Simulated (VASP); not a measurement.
# LiOs12 (a cell with a defect) in VASP: single point with PBEsol

Aim: the single point of LiOs12 (a cell with a defect) with PBEsol.

Program: VASP 6.6.1. These are calculated values, not measurements. Logs are shortened: lines on timing, memory, paths and dates and some standing lists are left out, and cuts for length are marked.

**1. The cell of the first run**

The cell holds a defect, 13 atoms: a = 5.480 Å, b = 8.220 Å, c = 4.326 Å, α = 90.00°, β = 90.00°, γ = 120.00°.

**2. Single point, PBEsol**

INCAR reads:

```
PREC = Accurate
ENCUT = 650
EDIFF = 1E-6
ISMEAR = -1
SIGMA = 0.15
LREAL = F
LASPH = T
NELM = 120
ALGO = Normal
ISIF = 2
LWAVE = F
LCHARG = F
GGA = PS
NBANDS = 62
GGA_COMPAT = F
```

KPOINTS reads:

```
regular mesh
0
Gamma
  3 2 3
```

POSCAR reads:

```
LiOs12
1.0
    5.4800000000      0.0000000000      0.0000000000
   -4.1100000000      7.1187290000      0.0000000000
    0.0000000000      0.0000000000      4.3264600000
Os Li
12 1
Direct
   -0.0087457401     -0.0087656097     -0.0491625948
    0.1320824264      0.2188592936      0.4882744784
   -0.0164553639      0.3204926048      0.0140530595
    0.1854691044      0.5835451806      0.4353212557
   -0.0090981080      0.6804725956      0.0055934875
    0.1435394328      0.8840623094      0.4737129200
    0.4947578154     -0.0064056379     -0.0515664076
    0.5906701799      0.1908205805      0.4602145865
    0.4751581881      0.3204785573     -0.0308104085
    0.6243859874      0.5579647715      0.4638665329
    0.5022452972      0.6616068683     -0.0443780828
    0.6250674696      0.8766593025      0.4849461222
    0.8402347525      0.4243032710      0.6965509909
```

Potentials or basis: VASP PAW PBE potentials, release 64 (Os, Li_sv).

Started as:

```
$ cat potpaw_PBE.64/Os/POTCAR potpaw_PBE.64/Li_sv/POTCAR > POTCAR
$ mpirun -np 1 vasp_std > vasp.out
```

OUTCAR:

```text
PREC = Accurate
   ENCUT = 650
   EDIFF = 1E-6
   ISMEAR = -1
   LREAL = F
   LASPH = T
   NELM = 120
   ISIF = 2
   GGA = PS

 ion  position               nearest neighbor table
   1  0.991  0.991  0.951-   6 2.54   5 2.56   2 2.58  12 2.66   9 2.68  11 2.69   6 2.71   7 2.73
                             3 2.74   7 2.75   2 2.84  12 2.89
   2  0.132  0.219  0.488-   3 2.50   1 2.58   8 2.64   9 2.64   3 2.69  10 2.75   9 2.78   6 2.78
                            12 2.80   1 2.84   8 2.86   4 2.87  13 2.99
   3  0.984  0.320  0.014-  13 1.98   2 2.50   4 2.61   8 2.68   2 2.69   7 2.70   9 2.70   1 2.74
                             9 2.79  11 2.83   5 2.94   8 3.04   4 3.13
   4  0.185  0.584  0.435-  13 2.02  12 2.42   5 2.47  10 2.52  11 2.57   6 2.60   3 2.61  11 2.72
                             2 2.87   5 2.95  10 2.98   3 3.13   8 3.25
   5  0.991  0.680  0.006-  13 2.27   4 2.47   6 2.49   1 2.56  11 2.61  10 2.64   7 2.68   6 2.72
                            11 2.89   9 2.90  10 2.92   3 2.94   4 2.95
   6  0.144  0.884  0.474-   8 2.49   5 2.49   1 2.54   4 2.60   7 2.65  12 2.67   1 2.71   5 2.72
                            10 2.77   2 2.78  12 2.81   7 2.82
   7  0.495  0.994  0.948-  12 2.48   8 2.55   8 2.64   6 2.65   5 2.68   3 2.70   1 2.73  12 2.74
                             9 2.74   1 2.75  11 2.75   6 2.82
   8  0.591  0.191  0.460-  13 1.99   6 2.49   7 2.55   9 2.59   7 2.64   2 2.64   9 2.66   3 2.68
                            12 2.68   2 2.86  10 2.93   3 3.04   4 3.25
   9  0.475  0.320  0.969-  13 2.10   8 2.59   2 2.64   8 2.66   1 2.68   3 2.70  10 2.73  11 2.73
                             7 2.74  10 2.77   2 2.78   3 2.79   5 2.90
  10  0.624  0.558  0.464-  13 2.22  11 2.50   4 2.52  11 2.56  12 2.62   5 2.64   9 2.73   2 2.75
                             6 2.77   9 2.77   5 2.92   8 2.93   4 2.98
  11  0.502  0.662  0.956-  10 2.50  12 2.56  10 2.56   4 2.57   5 2.61   1 2.69   4 2.72   9 2.73
                             7 2.75  12 2.76   3 2.83   5 2.89
  12  0.625  0.877  0.485-   4 2.42   7 2.48  11 2.56  10 2.62   1 2.66   6 2.67   8 2.68   7 2.74
                            11 2.76   2 2.80   6 2.81   1 2.89
  13  0.840  0.424  0.697-   3 1.98   8 1.99   4 2.02   9 2.10  10 2.22   5 2.27   2 2.99

  LATTYP: Found a simple monoclinic cell.
 ALAT       =     5.4800000000
 B/A-ratio  =     0.7895000000
 C/A-ratio  =     1.3228756879
 COS(beta)  =    -0.1889822319

  Lattice vectors:

 A1 = (   5.4800000000,   0.0000000000,   0.0000000000)
 A2 = (   0.0000000000,   0.0000000000,   4.3264600000)
 A3 = (  -1.3700000000,  -7.1187290000,   0.0000000000)

Analysis of symmetry for initial positions (statically):
=====================================================================
 Subroutine PRICEL returns:
 Original cell was already a primitive cell.

 Routine SETGRP: Setting up the symmetry group for a
 simple monoclinic supercell.

 Subroutine GETGRP returns: Found  1 space group operations
 (whereof  1 operations were pure point group operations)
 out of a pool of  4 trial point group operations.

The static configuration has the point symmetry C_1 .

Analysis of symmetry for dynamics (positions and initial velocities):
=====================================================================
 Subroutine PRICEL returns:
 Original cell was already a primitive cell.

 Routine SETGRP: Setting up the symmetry group for a
 simple monoclinic supercell.

 Subroutine GETGRP returns: Found  1 space group operations
 (whereof  1 operations were pure point group operations)
 out of a pool of  4 trial point group operations.

The dynamic configuration has the point symmetry C_1 .

 Subroutine INISYM returns: Found  1 space group operations
 (whereof  1 operations are pure point group operations),
 and found     1 'primitive' translations

----------------------------------------------------------------------------------------

                                     Primitive cell

  volume of cell :     168.7780

  direct lattice vectors                    reciprocal lattice vectors
     5.480000000  0.000000000  0.000000000     0.182481752  0.105355886  0.000000000
    -4.110000000  7.118729000  0.000000000     0.000000000  0.140474514  0.000000000
     0.000000000  0.000000000  4.326460000     0.000000000  0.000000000  0.231135848
[... 71 lines left out ...]
|     Results are often still useful ...                                      |
|                                                                             |
 -----------------------------------------------------------------------------

 Subroutine IBZKPT returns following result:
 ===========================================

 Found     10 irreducible k-points:

 Following reciprocal coordinates:
            Coordinates               Weight
  0.000000  0.000000  0.000000      1.000000
  0.333333  0.000000  0.000000      2.000000
  0.000000  0.500000  0.000000      1.000000
  0.333333  0.500000  0.000000      2.000000
  0.000000  0.000000  0.333333      2.000000
  0.333333  0.000000  0.333333      2.000000
 -0.333333 -0.000000  0.333333      2.000000
  0.000000  0.500000  0.333333      2.000000
  0.333333  0.500000  0.333333      2.000000
 -0.333333  0.500000  0.333333      2.000000
   k-points           NKPTS =     10   k-points in BZ     NKDIM =     10   number of bands    NBANDS=     62
   number of dos      NEDOS =    301   number of ions     NIONS =     13
   total plane-waves  NPLWV = 120960
   dimension x,y,z NGX =    48 NGY =   70 NGZ =   36
   dimension x,y,z NGXF=    96 NGYF=  140 NGZF=   72
   ions per type =              12   1
   NGX,Y,Z   is equivalent  to a cutoff of  14.56, 14.16, 13.83 a.u.
   NGXF,Y,Z  is equivalent  to a cutoff of  29.12, 28.31, 27.67 a.u.
 SYSTEM =  unknown system
   PREC   = accura    normal or accurate (medium, high low for compatibility)
   ISTART =      0    job   : 0-new  1-cont  2-samecut
   ICHARG =      2    charge: 1-file 2-atom 10-const
   ISPIN  =      1    spin polarized calculation?
   LNONCOLLINEAR =      F non collinear calculations
   LSORBIT =      F    spin-orbit coupling
   LASPH  =      T    aspherical Exc in radial PAW
   ENCUT  =  650.0 eV  47.77 Ry    6.91 a.u.  11.39 17.09  8.99*2*pi/ulx,y,z
   NELM   =    120;   NELMIN=  2; NELMDL= -5     # of ELM steps
   EDIFF  = 0.1E-05   stopping-criterion for ELM
   LREAL  =      F    real-space projection
   EDIFFG = 0.1E-04   stopping-criterion for IOM
   NSW    =      0    number of steps for IOM
   IBRION =     -1    ionic relax: 0-MD 1-quasi-New 2-CG
   NFREE  =      0    steps in history (QN), initial steepest desc. (CG)
   ISIF   =      2    stress and relaxation
   ISYM   =      2    0-nonsym 1-usesym 2-fastsym
   POTIM  = 0.5000    time-step for ionic-motion
   TEBEG  =    0.0;   TEEND  =   0.0 temperature during run
   PSTRESS=    0.0 pullay stress
   NELECT =      99.0000    total number of electrons
   NUPDOWN=      -1.0000    fix difference up-down
   EMIN   =  10.00;   EMAX   =-10.00  energy-range for DOS
   EFERMI =   0.00;   METHOD = LEGACY
   ISMEAR =    -1;   SIGMA  =   0.15  broadening in eV -4-tet -1-fermi 0-gaus
   EFERMI_NEDOS =   21; number of points for ismear=-14 and -15
   IALGO  =     38    algorithm
   IMIX   =      4    mixing-type and parameters
     AMIX     =   0.40;   BMIX     =  1.00
     AMIX_MAG =   1.60;   BMIX_MAG =  1.00
  volume/ion in A,a.u.               =      12.98        87.61
  Fermi-wavevector in a.u.,A,eV,Ry     =   1.370402  2.589684 25.551765  1.878002
  Thomas-Fermi vector in A             =   2.496191
   LORBIT       =      0    0 simple, 1 ext, 2 COOP (PROOUT), +10 PAW based schemes
   GGA     = PS    functional components
   LHFCALC =     F    Hartree Fock is set to
   AEXX    =    0.0000 exact exchange contribution
   IVDW    =     0    specifies the selected vdW correction
   LEPSILON=     F    determine dielectric tensor
   LRPA    =     F    only Hartree local field effects (RPA)
 non-spin polarized calculation
  energy-cutoff  :      650.00
  volume of cell :      168.78
 maximum number of plane-waves:      6374
 NGX is ok and might be reduce to    48

 number of electron      98.9999999 magnetization

 Free energy of the ion-electron system (eV)
  ---------------------------------------------------
  ext. energy  EPLUGINS =         0.00000000
  ---------------------------------------------------
  free energy    TOTEN  =      -141.56076406 eV

  energy without entropy =     -140.92678699  energy(sigma->0) =     -141.24377553

 E-fermi :   9.7589     XC(G=0): -14.1821

 val. band max:        9.7387383421   @ k =   0.3333   0.5000   0.3333
 cond. band min:       9.7671441601   @ k =   0.0000   0.5000   0.3333
 fundamental gap:      0.0284058179
 Fermi energy:         9.7589314291

 k-point     1 :       0.0000    0.0000    0.0000
  band No.  band energies     occupation
      1     -35.2394      2.00000
      2      -1.4061      2.00000
      3       1.4478      2.00000
      4       1.6300      2.00000
      5       1.8042      2.00000
      6       2.0489      2.00000
[... 629 lines left out ...]
     60      11.4859      0.00002
     61      11.6900      0.00001
 [bands above 61 left out]

------------------------ aborting loop because EDIFF is reached ----------------------------------------

  FORCE on cell =-STRESS in cart. coord.  units (eV):
  Direction    XX          YY          ZZ          XY          YZ          ZX
  --------------------------------------------------------------------------------------
  -------------------------------------------------------------------------------------
  Total       21.8658390     27.5505806     30.7661776      2.9885057     -0.9739867      1.4065992
  in kB      207.5682941    261.5324767    292.0575335     28.3693220     -9.2458723     13.3525810
  external PRESSURE =     253.7194348 kB  Pullay stress =       0.0000000 kB

 VOLUME and BASIS-vectors are now :
 -----------------------------------------------------------------------------
  energy-cutoff  :      650.00
  volume of cell :      168.78
      direct lattice vectors                 reciprocal lattice vectors
     5.480000000  0.000000000  0.000000000     0.182481752  0.105355886  0.000000000
    -4.110000000  7.118729000  0.000000000     0.000000000  0.140474514  0.000000000
     0.000000000  0.000000000  4.326460000     0.000000000  0.000000000  0.231135848

 POSITION                                       TOTAL-FORCE (eV/Angst)
 -----------------------------------------------------------------------------------
      1.35810      7.05633      4.11376        -1.768020      0.793611      1.004671
     -0.17570      1.55800      2.11250         0.339942      0.508720      0.012419
      4.07260      2.28150      0.06080         0.691693     -1.000522      1.077246
     -1.38200      4.15410      1.88340         0.171116     -2.195298      0.339604
      2.63340      4.84410      0.02420        -0.160256     -1.576771     -2.215666
     -2.84690      6.29340      2.04950        -0.023472      0.217085      0.459766
     -1.37240      7.07313      4.10336        -1.583041     -0.594676      1.686256
      2.45260      1.35840      1.99110         1.739000      0.008891     -2.132167
      1.28670      2.28140      4.19316        -1.988296      0.272864      1.011939
      1.12840      3.97200      2.00690         2.025471     -1.155149     -0.448356
      0.03310      4.70980      4.13446        -1.748680      0.268827      0.490805
     -0.17770      6.24070      2.09810         2.676488      2.558612     -1.044194
      2.86060      3.02050      3.01360        -0.371943      1.893805     -0.242323
 -----------------------------------------------------------------------------------
    total drift:                                0.000089      0.000471      0.000128

  FREE ENERGIE OF THE ION-ELECTRON SYSTEM (eV)
  ---------------------------------------------------
  free  energy   TOTEN  =      -141.5607640559 eV

  energy  without entropy=     -140.9267869950  energy(sigma->0) =     -141.24377553
```

Wall time 5.7 min (1 thread of Intel Xeon (Emerald Rapids), shared host); peak memory 0.39 GiB.

What came out:

```
Free energy            : -141.5608 eV
Pressure               : 25.4 GPa
Largest force          : 3.847 eV/Å
Band gap on the k mesh : zero (an odd number of electrons rules out a gap without spin polarisation)
```

Forces on the atoms (eV/Å):
```
Os  -1.768  0.794  1.005
Os   0.340  0.509  0.012
Os   0.692 -1.001  1.077
Os   0.171 -2.195  0.340
Os  -0.160 -1.577 -2.216
Os  -0.023  0.217  0.460
Os  -1.583 -0.595  1.686
Os   1.739  0.009 -2.132
Os  -1.988  0.273  1.012
Os   2.025 -1.155 -0.448
Os  -1.749  0.269  0.491
Os   2.676  2.559 -1.044
Li  -0.372  1.894 -0.242
```

Caveat: the k points lie up to 0.48 Å⁻¹ apart, too coarse for converged energies and pressures of a metal; the atoms stand as in a frame of molecular dynamics; the PAW data sets were made with another functional, which shifts forces and pressure a little; spin-orbit coupling is left out, which moves the levels of the heavy elements.

The gap in the log of VASP goes by the Fermi energy; the results here count the filled bands.